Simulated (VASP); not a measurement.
# Al (Imm2) in VASP: a series of runs

Al is run at these levels: PBE+D3(BJ); tasks: single point.

Program: VASP 6.6.1. These are calculated values, not measurements. Logs are shortened: lines on timing, memory, paths and dates and some standing lists are left out, and cuts for length are marked.

## (1) The cell of the first run

The structure is orthorhombic, space group Imm2 (No. 44). Conventional cell: a = 5.725 Å, b = 8.096 Å, c = 5.725 Å, α = 90.00°, β = 90.00°, γ = 90.00°. Within 3.7 Å of Al (site symmetry mm2) lie 12 Al at 2.78 to 2.95 Å. Within 3.7 Å of Al (site symmetry mm2) lie 12 Al at 2.78 to 2.95 Å. Within 3.7 Å of Al (site symmetry 1) lie 12 Al at 2.82 to 2.90 Å. Within 3.8 Å of Al (site symmetry mm2) lie 12 Al at 2.86 Å. Al (site symmetry mm2) has 12 Al at 2.86 Å within 3.8 Å.

## (2) Single point, PBE+D3(BJ) (atom 1 (Al) moved +0.083 Å towards its neighbour atom 2 (Al) at 2.862 Å)

INCAR

```
SYSTEM = Al
  PREC = Accurate
  ENCUT = 520
  EDIFF = 1E-6
  ISMEAR = 0
  SIGMA = 0.15
  LREAL = .FALSE.
  LASPH = .TRUE.
  NELM = 100
  ALGO = Fast
  ISIF = 2
  LWAVE = .FALSE.
  LCHARG = .FALSE.
  GGA = PE
  IVDW = 12
  NBANDS = 22
```

KPOINTS

```
regular mesh
0
G
  10 10 10
  0 0 0
```

POSCAR

```
Al
1.0
   -4.0479600000      4.0479600000      0.0000000000
   -4.0479600000      0.0000000000      4.0479600000
    0.0000000000      4.0479600000      4.0479600000
Al
8
Direct
   -0.0145510318      0.0000000000      0.0000000000
    0.5000000000      0.0000000000      0.0000000000
    0.0000000000      0.5000000000      0.0000000000
    0.0000000000      0.0000000000      0.5000000000
    0.5000000000      0.5000000000      0.0000000000
    0.5000000000      0.0000000000      0.5000000000
    0.0000000000      0.5000000000      0.5000000000
    0.5000000000      0.5000000000      0.5000000000
```

Potentials or basis: VASP PAW PBE potentials, release 64 (Al).

On the command line:

```console
$ cat potpaw_PBE.64/Al/POTCAR > POTCAR
$ mpirun -np 1 vasp_std > vasp.out
```

OUTCAR:

```text
SYSTEM = Al
   PREC = Accurate
   ENCUT = 520
   EDIFF = 1E-6
   ISMEAR = 0
   LREAL = .FALSE.
   LASPH = .TRUE.
   NELM = 100
   ISIF = 2
   GGA = PE
   IVDW = 12
 IVDW          = 12

 ion  position               nearest neighbor table
   1  0.985  0.000  0.000-   2 2.78   5 2.82   6 2.82   4 2.82   3 2.82   7 2.86   7 2.86   3 2.90
                             4 2.90   5 2.90   6 2.90   2 2.95
   2  0.500  0.000  0.000-   1 2.78   5 2.86   6 2.86   4 2.86   6 2.86   8 2.86   3 2.86   5 2.86
                             8 2.86   3 2.86   4 2.86   1 2.95
   3  0.000  0.500  0.000-   1 2.82   5 2.86   7 2.86   4 2.86   7 2.86   8 2.86   2 2.86   4 2.86
                             2 2.86   5 2.86   8 2.86   1 2.90
   4  0.000  0.000  0.500-   1 2.82   6 2.86   7 2.86   2 2.86   3 2.86   3 2.86   7 2.86   8 2.86
                             2 2.86   6 2.86   8 2.86   1 2.90
   5  0.500  0.500  0.000-   1 2.82   3 2.86   8 2.86   6 2.86   7 2.86   8 2.86   2 2.86   2 2.86
                             6 2.86   3 2.86   7 2.86   1 2.90
   6  0.500  0.000  0.500-   1 2.82   4 2.86   8 2.86   2 2.86   2 2.86   5 2.86   5 2.86   7 2.86
                             8 2.86   4 2.86   7 2.86   1 2.90
   7  0.000  0.500  0.500-   3 2.86   4 2.86   8 2.86   3 2.86   5 2.86   4 2.86   6 2.86   5 2.86
                             6 2.86   8 2.86   1 2.86   1 2.86
   8  0.500  0.500  0.500-   5 2.86   6 2.86   7 2.86   2 2.86   3 2.86   5 2.86   2 2.86   4 2.86
                             6 2.86   3 2.86   4 2.86   7 2.86

  LATTYP: Found a face centered cubic cell.
 ALAT       =     8.0959200000

  Lattice vectors:

 A1 = (  -4.0479600000,   4.0479600000,   0.0000000000)
 A2 = (  -4.0479600000,   0.0000000000,   4.0479600000)
 A3 = (   0.0000000000,   4.0479600000,   4.0479600000)

Analysis of symmetry for initial positions (statically):
=====================================================================
 Subroutine PRICEL returns:
 Original cell was already a primitive cell.

 Routine SETGRP: Setting up the symmetry group for a
 face centered cubic supercell.

 Subroutine GETGRP returns: Found  4 space group operations
 (whereof  4 operations were pure point group operations)
 out of a pool of 48 trial point group operations.

The static configuration has the point symmetry C_2v.

Analysis of symmetry for dynamics (positions and initial velocities):
=====================================================================
 Subroutine PRICEL returns:
 Original cell was already a primitive cell.

 Routine SETGRP: Setting up the symmetry group for a
 face centered cubic supercell.

 Subroutine GETGRP returns: Found  4 space group operations
 (whereof  4 operations were pure point group operations)
 out of a pool of 48 trial point group operations.

The dynamic configuration has the point symmetry C_2v.

 Subroutine INISYM returns: Found  4 space group operations
 (whereof  4 operations are pure point group operations),
 and found     1 'primitive' translations

----------------------------------------------------------------------------------------

                                     Primitive cell

  volume of cell :     132.6596

  direct lattice vectors                    reciprocal lattice vectors
    -4.047960000  4.047960000  0.000000000    -0.123519007  0.123519007 -0.123519007
    -4.047960000  0.000000000  4.047960000    -0.123519007 -0.123519007  0.123519007
     0.000000000  4.047960000  4.047960000     0.123519007  0.123519007  0.123519007

  length of vectors
     5.724679932  5.724679932  5.724679932     0.213941196  0.213941196  0.213941196

  position of ions in fractional coordinates (direct lattice)
     0.985448968  0.000000000  0.000000000
     0.500000000  0.000000000  0.000000000
     0.000000000  0.500000000  0.000000000
     0.000000000  0.000000000  0.500000000
     0.500000000  0.500000000  0.000000000
     0.500000000  0.000000000  0.500000000
     0.000000000  0.500000000  0.500000000
     0.500000000  0.500000000  0.500000000

  ion indices of the primitive-cell ions
   primitive index   ion index
                 1           1
                 2           2
                 3           3
                 4           4
                 5           5
                 6           6
                 7           7
                 8           8

----------------------------------------------------------------------------------------

 KPOINTS: regular mesh

Automatic generation of k-mesh.
 Grid dimensions read from file:
 generate k-points for:   10   10   10

 Generating k-lattice:

  Cartesian coordinates                     Fractional coordinates (reciprocal lattice)
    -0.012351901  0.012351901 -0.012351901     0.100000000  0.000000000  0.000000000
    -0.012351901 -0.012351901  0.012351901     0.000000000  0.100000000  0.000000000
     0.012351901  0.012351901  0.012351901     0.000000000  0.000000000  0.100000000

  Length of vectors
     0.021394120  0.021394120  0.021394120

  Shift w.r.t. Gamma in fractional coordinates (k-lattice)
     0.000000000  0.000000000  0.000000000

 Subroutine IBZKPT returns following result:
 ===========================================

 Found    171 irreducible k-points:

 Following reciprocal coordinates:
            Coordinates               Weight
  0.000000  0.000000  0.000000      1.000000
  0.100000  0.000000  0.000000      4.000000
  0.000000  0.100000  0.000000      4.000000
  0.200000  0.000000  0.000000      4.000000
  0.000000  0.200000  0.000000      4.000000
  0.300000  0.000000  0.000000      4.000000
[... 16 lines left out ...]
  0.000000  0.400000  0.100000      4.000000
  0.100000  0.000000  0.400000      8.000000
 [... further k-points ...]
   k-points           NKPTS =    171   k-points in BZ     NKDIM =    171   number of bands    NBANDS=     22
   number of dos      NEDOS =    301   number of ions     NIONS =      8
   total plane-waves  NPLWV = 110592
   dimension x,y,z NGX =    48 NGY =   48 NGZ =   48
   dimension x,y,z NGXF=    96 NGYF=   96 NGZF=   96
   ions per type =               8
   NGX,Y,Z   is equivalent  to a cutoff of  13.94, 13.94, 13.94 a.u.
   NGXF,Y,Z  is equivalent  to a cutoff of  27.88, 27.88, 27.88 a.u.
 SYSTEM =  Al
   PREC   = accura    normal or accurate (medium, high low for compatibility)
   ISTART =      0    job   : 0-new  1-cont  2-samecut
   ICHARG =      2    charge: 1-file 2-atom 10-const
   ISPIN  =      1    spin polarized calculation?
   LNONCOLLINEAR =      F non collinear calculations
   LSORBIT =      F    spin-orbit coupling
   LASPH  =      T    aspherical Exc in radial PAW
   ENCUT  =  520.0 eV  38.22 Ry    6.18 a.u.  10.64 10.64 10.64*2*pi/ulx,y,z
   NELM   =    100;   NELMIN=  2; NELMDL= -5     # of ELM steps
   EDIFF  = 0.1E-05   stopping-criterion for ELM
   LREAL  =      F    real-space projection
   EDIFFG = 0.1E-04   stopping-criterion for IOM
   NSW    =      0    number of steps for IOM
   IBRION =     -1    ionic relax: 0-MD 1-quasi-New 2-CG
   NFREE  =      0    steps in history (QN), initial steepest desc. (CG)
   ISIF   =      2    stress and relaxation
   ISYM   =      2    0-nonsym 1-usesym 2-fastsym
   POTIM  = 0.5000    time-step for ionic-motion
   TEBEG  =    0.0;   TEEND  =   0.0 temperature during run
   PSTRESS=    0.0 pullay stress
   NELECT =      24.0000    total number of electrons
   NUPDOWN=      -1.0000    fix difference up-down
   EMIN   =  10.00;   EMAX   =-10.00  energy-range for DOS
   EFERMI =   0.00;   METHOD = LEGACY
   ISMEAR =     0;   SIGMA  =   0.15  broadening in eV -4-tet -1-fermi 0-gaus
   EFERMI_NEDOS =   21; number of points for ismear=-14 and -15
   IALGO  =     68    algorithm
   IMIX   =      4    mixing-type and parameters
     AMIX     =   0.40;   BMIX     =  1.00
     AMIX_MAG =   1.60;   BMIX_MAG =  1.00
  volume/ion in A,a.u.               =      16.58       111.90
  Fermi-wavevector in a.u.,A,eV,Ry     =   0.925903  1.749704 11.664236  0.857297
  Thomas-Fermi vector in A             =   2.051808
   LORBIT       =      0    0 simple, 1 ext, 2 COOP (PROOUT), +10 PAW based schemes
   GGA     = PE    functional components
   LHFCALC =     F    Hartree Fock is set to
   AEXX    =    0.0000 exact exchange contribution
   IVDW    =    12    specifies the selected vdW correction
   LEPSILON=     F    determine dielectric tensor
   LRPA    =     F    only Hartree local field effects (RPA)
 non-spin polarized calculation
 RMM-DIIS sequential band-by-band and
 Gauss-broadening in eV      SIGMA  =   0.15
  energy-cutoff  :      520.00
  volume of cell :      132.66
 maximum number of plane-waves:      3593
 NGX is ok and might be reduce to    48

 number of electron      24.0000000 magnetization

 Free energy of the ion-electron system (eV)
  ---------------------------------------------------
  ext. energy  EPLUGINS =         0.00000000
  ---------------------------------------------------
  free energy    TOTEN  =       -29.96524649 eV

  energy without entropy =      -29.92504514  energy(sigma->0) =      -29.94514582

 E-fermi :   7.9904     XC(G=0): -10.1784

 val. band max:        7.9747381050   @ k =   0.0000  -0.3000   0.3000
 cond. band min:       7.9965640406   @ k =   0.0000   0.3000   0.1000
 fundamental gap:      0.0218259357
 Fermi energy:         7.9903744914

 k-point     1 :       0.0000    0.0000    0.0000
  band No.  band energies     occupation
      1      -3.1540      2.00000
      2       3.3267      2.00000
      3       3.3584      2.00000
      4       3.3718      2.00000
      5       3.3749      2.00000
      6       3.5738      2.00000
[... 14 lines left out ...]
     21      13.5227      0.00000
     22      13.5295      0.00000

 k-point     2 :       0.1000    0.0000    0.0000
  band No.  band energies     occupation
      1      -3.0863      2.00000
      2       2.2289      2.00000
      3       3.0744      2.00000
      4       3.0927      2.00000
      5       3.1074      2.00000
      6       3.9625      2.00000
[... 542 lines left out ...]
 k-point    24 :       0.1000    0.0000    0.4000
  band No.  band energies     occupation
      1      -2.1863      2.00000
      2      -0.4034      2.00000
      3       2.1807      2.00000
      4       2.2299      2.00000
      5       2.2753      2.00000
      6       3.8926      2.00000
[... 14 lines left out ...]
     21      13.3607      0.00000
     22      13.9500      0.00000

 [... further k-points ...]

------------------------ aborting loop because EDIFF is reached ----------------------------------------

 Edisp (eV)   -2.67670

 E8    (eV) :    -1.1968

  FORCE on cell =-STRESS in cart. coord.  units (eV):
  Direction    XX          YY          ZZ          XY          YZ          ZX
  --------------------------------------------------------------------------------------
  -------------------------------------------------------------------------------------
  Total      -3.09894    -3.09894    -3.11562    -0.04413     0.00000     0.00000
  in kB     -37.42705   -37.42705   -37.62849    -0.53303     0.00000     0.00000
  external pressure =      -37.49 kB  Pullay stress =        0.00 kB

 VOLUME and BASIS-vectors are now :
 -----------------------------------------------------------------------------
  energy-cutoff  :      520.00
  volume of cell :      132.66
      direct lattice vectors                 reciprocal lattice vectors
    -4.047960000  4.047960000  0.000000000    -0.123519007  0.123519007 -0.123519007
    -4.047960000  0.000000000  4.047960000    -0.123519007 -0.123519007  0.123519007
     0.000000000  4.047960000  4.047960000     0.123519007  0.123519007  0.123519007

 POSITION                                       TOTAL-FORCE (eV/Angst)
 -----------------------------------------------------------------------------------
     -3.98906      3.98906      0.00000        -0.261215      0.261215      0.000000
     -2.02398      2.02398      0.00000         0.156787     -0.156787      0.000000
     -2.02398      0.00000      2.02398         0.072815      0.021060     -0.080958
      0.00000      2.02398      2.02398        -0.021060     -0.072815     -0.080958
     -4.04796      2.02398      2.02398        -0.021060     -0.072815      0.080958
     -2.02398      4.04796      2.02398         0.072815      0.021060      0.080958
     -2.02398      2.02398      4.04796        -0.008021      0.008021      0.000000
     -4.04796      4.04796      4.04796         0.008940     -0.008940      0.000000
 -----------------------------------------------------------------------------------
    total drift:                                0.000001     -0.000001      0.000000

  FREE ENERGIE OF THE ION-ELECTRON SYSTEM (eV)
  ---------------------------------------------------
  free  energy   TOTEN  =       -32.6419514824 eV

  energy  without entropy=      -32.6017501323  energy(sigma->0) =      -32.62185081
```

It took 4.1 min on 1 thread of Intel Xeon 6975P-C (Granite Rapids), shared host; peak memory 0.54 GiB.

Results:

* Free energy: -32.6420 eV
* Pressure: -3.7 GPa
* Largest force: 0.369 eV/Å
* Band gap on the k mesh: zero (bands 12 and 13 overlap by 2.82 eV)
* Dispersion energy per atom: -0.335 eV

Forces on the atoms (eV/Å):
```
Al  -0.261  0.261  0.000
Al   0.157 -0.157  0.000
Al   0.073  0.021 -0.081
Al  -0.021 -0.073 -0.081
Al  -0.021 -0.073  0.081
Al   0.073  0.021  0.081
Al  -0.008  0.008  0.000
Al   0.009 -0.009  0.000
```

Stress tensor (GPa, compression positive):
```
-3.74 -0.05  0.00
-0.05 -3.74  0.00
 0.00  0.00 -3.76
```

Caveat: the cell differs from its parent crystal (atom 1 (Al) moved +0.083 Å towards its neighbour atom 2 (Al) at 2.862 Å); the cell stands under tension.

## (3) Single point, PBE+D3(BJ) (atom 1 (Al) moved +0.050 Å towards its neighbour atom 2 (Al) at 2.862 Å)

INCAR

```
PREC = Accurate ; ENCUT = 520
EDIFF = 1E-6 ; ISMEAR = 0
SIGMA = 0.15 ; LREAL = False
LASPH = True ; NELM = 80
ALGO = Fast ; ISIF = 2
LWAVE = False ; LCHARG = False
GGA = PE ; IVDW = 12
NBANDS = 22
```

KPOINTS

```
Automatic mesh
0
Gamma
  10 10 10
```

Changes to POSCAR since step 2:

```diff
@@ -8,3 +8,3 @@
 Direct
-   -0.0145510318      0.0000000000      0.0000000000
+   -0.0087341128      0.0000000000      0.0000000000
     0.5000000000      0.0000000000      0.0000000000
```

Potentials or basis: VASP PAW PBE potentials, release 64 (Al).

On the command line:

```console
$ cat potpaw_PBE.64/Al/POTCAR > POTCAR
$ mpirun -np 1 vasp_std > vasp.out
```

It took 4.2 min on 1 thread of Intel Xeon 6975P-C (Granite Rapids), shared host; peak memory 0.54 GiB.

The run converged. Its results:

| Item | Value |
| --- | --- |
| Free energy | -32.6518 eV |
| Pressure | -3.8 GPa |
| Largest force | 0.220 eV/Å |
| Band gap on the k mesh | zero (bands 12 and 13 overlap by 2.82 eV) |
| Dispersion energy per atom | -0.335 eV |

Forces on the atoms (eV/Å):
```
Al  -0.156  0.156  0.000
Al   0.093 -0.093  0.000
Al   0.044  0.013 -0.048
Al  -0.013 -0.044 -0.048
Al  -0.013 -0.044  0.048
Al   0.044  0.013  0.048
Al  -0.005  0.005  0.000
Al   0.005 -0.005  0.000
```

Levels at points of the mesh, in eV from the Fermi level:
```csv
k point,band 9,band 10,band 11,band 12,band 13,band 14,band 15,band 16
"(0.00, 0.00, 0.00)",-4.40,-2.95,-2.95,-2.95,-1.64,-1.64,-1.64,5.21
"(0.50, 0.00, 0.00)",-0.82,-0.80,-0.80,-0.80,-0.79,-0.78,3.37,3.39
"(0.00, 0.50, 0.00)",-0.83,-0.81,-0.80,-0.80,-0.78,-0.77,3.38,3.38
"(0.50, 0.50, 0.00)",-0.86,-0.86,0.13,0.13,1.03,1.04,1.16,1.18
"(0.00, 0.50, 0.50)",-0.88,-0.88,0.13,0.14,1.03,1.04,1.13,1.20
```

Caveat: the cell differs from its parent crystal (atom 1 (Al) moved +0.050 Å towards its neighbour atom 2 (Al) at 2.862 Å); the cell stands under tension.

(Part 1 of 2 ends here.)

The gap in the log of VASP goes by the Fermi energy; the results here count the filled bands.